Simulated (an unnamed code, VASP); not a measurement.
Given: the input of a run of VASP 6.6.1 on C.

File POSCAR:

```
C
1.0
    4.2551700000      0.0000000000      0.0000000000
    0.0000000000      4.2551700000      0.0000000000
    0.0000000000      0.0000000000      1.2822900000
C
1
Direct
    0.5000000000      0.5000000000      0.5000000000
```

The input INCAR.step1:

```
ALGO = Normal
EDIFF = 1E-5
ENCUT = 600
GGA = PE
ISMEAR = -1
LASPH = True
LCHARG = False
LREAL = False
LWAVE = True
NBANDS = 8
NELM = 80
PREC = Accurate
SIGMA = 0.05
```

The input INCAR.step2:

```
AEXX = 1.0
AGGAC = 0.0
ALDAC = 0.0
ALGO = Normal
EDIFF = 1E-6
EDIFFG = -0.01
ENCUT = 600
GGA = PE
IBRION = 2
ISIF = 3
ISMEAR = -1
ISTART = 1
LASPH = True
LCHARG = False
LHFCALC = True
LREAL = False
LWAVE = False
NELM = 80
NSW = 60
PREC = Accurate
PRECFOCK = Normal
SIGMA = 0.05
```

File KPOINTS:

```
k-points
0
Gamma
  3 3 10
```

Potentials or basis: VASP PAW PBE potentials, release 64 (C).

Run with:

```console
$ cat potpaw_PBE.64/C/POTCAR > POTCAR
$ cp INCAR.step1 INCAR
$ mpirun -np 1 vasp_std > vasp.out
$ cp INCAR.step2 INCAR
$ mpirun -np 1 vasp_std > vasp.out
```

Question: Translate it to the unnamed code. Potentials there: unnamed-code PAW.

Answer: As run (the cutoff follows the program's own potentials):

Contents of input:

```
crystal:
  lattice:
    - [4.25517, 0.0, 0.0]
    - [0.0, 4.25517, 0.0]
    - [0.0, 0.0, 1.28229]
  atoms:
    - { symbol: C, position: [0.5, 0.5, 0.5] }
hamiltonian:
  xc: hf
  pseudopotentials: { kind: paw }
kpoints:
  mp_grid: { grid: [3, 3, 10] }
scf:
  occupations: { method: fermi_dirac, width: 0.05 }
output:
  forces: true
  stress: true
  eigenvalues: true
relax:
  f_tol: 0.01
  max_steps: 40
  cell: { stress_tol: 0.05 }
```

Both were run:

|  | VASP | unnamed code | unnamed code less VASP |
| --- | --- | --- | --- |
| relaxed volume (Å³/atom) | 22.78 | 28.26 | +5.486 |
| relaxed length of the cell vector where the two differ most in proportion (Å) | 4.255 | 4.740 | +0.4844 |

VASP's potentials were made for PBE, not for HF. One of these differences is far larger than is usual between the two programs; its cause wasn't traced.

The k mesh is coarse, so the values compare programs but aren't converged. Noted on the unnamed code's run: the volume moved by over 15 %; odd divisions of the mesh miss points on the zone boundary, where band edges often lie, so the gap on the mesh can be too wide; the plane-wave basis is chosen anew once the cell has moved, so the energies of steps on either side of that aren't comparable.

Run times:

|  | VASP | unnamed code |
| --- | --- | --- |
| wall time | not given | 6.4 min |
| run on | 1 core | 2 threads |
| processor | Intel Xeon 8259CL | AMD EPYC 7R13 (Zen 3) |
| GPUs | none | 1 NVIDIA H100 GPU |
| launch command | `mpirun -np 1 vasp_std > vasp.out` | not recorded |

Each time is that of a single run on a shared host, so it is rough. The unnamed code's time covers its whole relaxation, of 15 steps. The unnamed code was a development build.
